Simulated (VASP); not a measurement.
Here is a VASP 6.6.1 calculation.

File POSCAR:

```
PbSe
1.0
    0.0000000000      3.0180330000      3.0180330000
    3.0180330000      0.0000000000      3.0180330000
    3.0180330000      3.0180330000      0.0000000000
Pb Se
1 1
Direct
    0.0000000000      0.0000000000      0.0000000000
    0.5000000000      0.5000000000      0.5000000000
```

Contents of INCAR.step1:

```
PREC = Accurate
ENCUT = 550
ISMEAR = -1
SIGMA = 0.1402
LREAL = F
LASPH = T
NELM = 120
NBANDS = 17
GGA = PE
ALGO = Normal
EDIFF = 1E-5
LWAVE = T
LCHARG = F
GGA_COMPAT = F
```

The input INCAR.step2:

```
PREC = Accurate
ENCUT = 550
EDIFF = 1E-6
ISMEAR = -1
SIGMA = 0.1402
LREAL = F
LASPH = T
NELM = 120
ALGO = Normal
ISIF = 2
LWAVE = F
LCHARG = F
METAGGA = R2SCAN
LMIXTAU = T
NBANDS = 17
ISTART = 1
GGA_COMPAT = F
```

KPOINTS

```
regular mesh
0
Gamma
  10 10 10
```

Potentials or basis: VASP PAW PBE potentials, release 64 (Pb_d, Se).

Launch:

```console
$ cat potpaw_PBE.64/Pb_d/POTCAR potpaw_PBE.64/Se/POTCAR > POTCAR
$ cp INCAR.step1 INCAR
$ mpirun -np 1 vasp_std > vasp.out
$ cp INCAR.step2 INCAR
$ mpirun -np 1 vasp_std > vasp.out
```

**Question.** What does it give for the band gap on the k mesh?

**Answer.** 0.42 eV.

**Question.** Estimate the pressure.

**Answer.** 4.2 GPa.

Caveat: the cell stands under pressure; the PAW data sets were made with another functional, which shifts forces and pressure a little; spin-orbit coupling is left out, which moves the levels of the heavy elements. A k mesh can miss the band edges.

Timing: the r2SCAN single point behind this (2 atoms in its input) took 3 min of wall time on one MPI rank of Intel Xeon (Emerald Rapids). The host was shared with other jobs, which can slow a run.
